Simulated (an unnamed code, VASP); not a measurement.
# One calculation of MgF2, two programs

The input INCAR:

```
SYSTEM = MgF2
PREC = Accurate ; ENCUT = 600
EDIFF = 1E-6 ; ISMEAR = -1
SIGMA = 0.02 ; LREAL = .False.
LASPH = .True. ; NELM = 120
ALGO = Normal ; ISIF = 2
LWAVE = .False. ; LCHARG = .False.
GGA = PE ; NBANDS = 25
GGA_COMPAT = .False.
```

KPOINTS

```
Automatic mesh
0
Gamma
  6 6 8
  0 0 0
```

File POSCAR:

```
MgF2
1.0
    4.4371353548      0.0000000000      0.0000000000
    0.0000000000      4.4371353548      0.0000000000
    0.0000000000      0.0000000000      2.9242672892
Mg F
2 4
Direct
    0.0000000000      0.0000000000      0.0000000000
    0.5000000000      0.5000000000      0.5000000000
    0.3010326328      0.3010326328      0.0000000000
    0.1989673672      0.8010326328      0.5000000000
    0.8010326328      0.1989673672      0.5000000000
    0.6989673672      0.6989673672      0.0000000000
```

Input for the unnamed code:

```yaml
crystal:
  lattice:
    - [4.4371353548, 0.0, 0.0]
    - [0.0, 4.4371353548, 0.0]
    - [0.0, 0.0, 2.9242672892]
  atoms:
    - { symbol: Mg, position: [0.0, 0.0, 0.0] }
    - { symbol: Mg, position: [0.5, 0.5, 0.5] }
    - { symbol: F, position: [0.3010326328, 0.3010326328, 0.0] }
    - { symbol: F, position: [0.1989673672, 0.8010326328, 0.5] }
    - { symbol: F, position: [0.8010326328, 0.1989673672, 0.5] }
    - { symbol: F, position: [0.6989673672, 0.6989673672, 0.0] }
kpoints:
  mp_grid: { grid: [6, 6, 8] }
  band_path:
    path:
      - [0.0, 0.0, 0.0]
      - [0.0, 0.5, 0.0]
      - [0.5, 0.5, 0.0]
      - [0.0, 0.0, 0.5]
      - [0.0, 0.5, 0.5]
      - [0.5, 0.5, 0.5]
    npoints: 1
hamiltonian:
  xc: pbe
scf:
  occupations: { method: fermi_dirac, width: 0.02 }
  n_extra_bands: 5
output:
  forces: true
  stress: true
  eigenvalues: true
```

Change from the starting cell: hydrostatic strain -4.0%.

Alike in both runs: task single point; functional PBE; k mesh 6 × 6 × 8; occupations fermi-dirac, width 0.02 eV; no spin polarisation.

|  | VASP | unnamed code |
| --- | --- | --- |
| version | VASP 6.6.1 | unnamed code |
| potentials or method | VASP PAW PBE potentials, release 64 (Mg, F) | plane waves, PAW |
| plane-wave cutoff (eV) | 600 | 420 |
| valence electrons in the cell | 32 | 48 |

VASP gave:

- gap on the k mesh at the Fermi level (eV): 8.02
- pressure (GPa): 21.6
- traceless stress, the component that is largest in VASP (GPa): 1.17
- rms of the force components (eV/Å): 0.011

Task: What did the unnamed code give for the same quantities?

Result: gap on the k mesh at the Fermi level (eV): 8.05; pressure (GPa): 22.7; traceless stress, the component that is largest in VASP (GPa): 1.23; rms of the force components (eV/Å): 0.011.

Atom by atom the forces differ by 0.000 eV/Å (rms over components). VASP's potentials hold 32 valence electrons a cell and the unnamed code's 48, so a difference there can come from the potentials and not from the codes.

Run times:

- unnamed code: 2 s of wall time on 2 threads of an AMD EPYC 7R13 (Zen 3), started by `dft run input.yaml --threads 2 --pin off --max-ram 29491MiB --backend cpu --events-out ev --progress --plain --runs-dir out`.

Each time is that of a single run on a host shared with other jobs, which can slow it. A time includes anything else that the run computed. The unnamed code was a development build.
